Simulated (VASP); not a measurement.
A run of VASP 6.6.1 is set up as follows.

Contents of INCAR:

```
ALGO = Normal
EDIFF = 1E-7
ENCUT = 520
GGA = PE
ISIF = 2
ISMEAR = -1
ISPIN = 2
LASPH = T
LCHARG = F
LORBIT = 11
LREAL = Auto
LWAVE = F
MAGMOM = 0 0 0 0 0 0 0 0 0 0 0 0 0 0 0 0 0
NBANDS = 52
NELM = 150
PREC = Accurate
SIGMA = 0.05
```

Contents of KPOINTS:

```
k-points
0
Gamma
  2 2 2
```

The input POSCAR:

```
Si16N
1.0
    0.0000000000      5.4300000000      5.4300000000
    5.4300000000      0.0000000000      5.4300000000
    5.4300000000      5.4300000000      0.0000000000
Si N
16 1
Direct
   -0.0375414365      0.0425322284     -0.0144659300
    0.1033977901      0.1456261510      0.0988305709
    0.0234622468     -0.0139226519      0.4615285451
    0.1415930018      0.1564732965      0.5917955801
   -0.0123020258      0.5080662983      0.0088581952
    0.0966022099      0.6627900552      0.1201012891
    0.0039502762      0.5185727440      0.5029926335
    0.1557550645      0.6189779006      0.6067495396
    0.5031583794     -0.0604880295      0.0218508287
    0.6075138122      0.0882688766      0.1371086556
    0.5567587477     -0.0336279926      0.4802025783
    0.6703775322      0.1133609576      0.6860313076
    0.4940331492      0.4631860037      0.0213812155
    0.6339134438      0.5700276243      0.1425322284
    0.5154696133      0.4572375691      0.5066666667
    0.6201933702      0.6083885820      0.6263996317
    0.7582688766      0.9704051565      0.5392265193
```

Potentials or basis: VASP PAW PBE potentials, release 64 (Si, N).

Launch:

```sh
$ cat potpaw_PBE.64/Si/POTCAR potpaw_PBE.64/N/POTCAR > POTCAR
$ mpirun -np 1 vasp_std > vasp.out
```

(1) Estimate the pressure.

(2) Predict the net moment.

(3) What does it give for the largest force?

Answers

(1) 4.9 GPa.

(2) 0.00 μB per cell.

(3) 3.272 eV/Å.

Caveat: the k points lie up to 0.50 Å⁻¹ apart; no moment was typed at the start, so none could form.

Timing: the PBE single point behind this (17 atoms in its input) took 10 min of wall time on one MPI rank of Intel Xeon Platinum 8259CL (Skylake/Cascade Lake). The host was shared with other jobs.
